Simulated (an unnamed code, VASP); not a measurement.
# One calculation of InSe, two programs

```xyz
8
Lattice="4.0266 0.0000 0.0000 -2.0133 3.4871 0.0000 0.0000 0.0000 28.2707" Properties=species:S:1:pos:R:3 pbc="T T T"
Se    0.0000    0.0000    4.5000
Se    0.0000    0.0000    9.8854
Se   -0.4474    0.7749   12.9954
Se   -0.4474    0.7749   18.3807
In    2.0133    1.1624    5.7954
In    2.0133    1.1624    8.5899
In   -2.4607   -0.3875   14.2908
In   -2.4607   -0.3875   17.0853
```

Alike in both runs: task single point; functional PBE; dispersion D3(BJ); k mesh 9 × 9 × 1; occupations gaussian, width 0.05 eV; no spin polarisation.

```csv
,VASP,unnamed code
version,VASP 6.6.1,unnamed code
potentials or method,"VASP PAW PBE potentials, release 64 (Se, In_d)","scalar-relativistic, plane waves, PAW"
plane-wave cutoff (eV),520,420
valence electrons in the cell,76,116
```

The unnamed code gave:

| Property | Result |
| --- | --- |
| gap on the k mesh at the Fermi level (eV) | 0.94 |
| least direct gap on the mesh (eV) | 1.01 |
| rms of the force components (eV/Å) | 0.086 |

Estimate VASP's values.

gap on the k mesh at the Fermi level (eV): 0.93; least direct gap on the mesh (eV): 1.01; rms of the force components (eV/Å): 0.083.

VASP's potentials hold 76 valence electrons a cell and the unnamed code's 116, so a difference there can come from the potentials and not from the codes.

Time and hardware:

|  | VASP | unnamed code |
| --- | --- | --- |
| wall time | not given | 37 s |
| run on | 1 core | 4 threads |
| processor | Intel Xeon Platinum 8488C (Sapphire Rapids) | Arm Neoverse V2 |
| launch command | `mpirun -np 1 vasp_std > vasp.out` | `dft run input.yaml --threads 4 --pin off --max-ram 12288MiB --backend cpu --events-out ev --progress --plain --runs-dir out` |

Each run was timed once on a shared host, so it is rough. A time includes anything else that the run computed. The unnamed code was a development build.
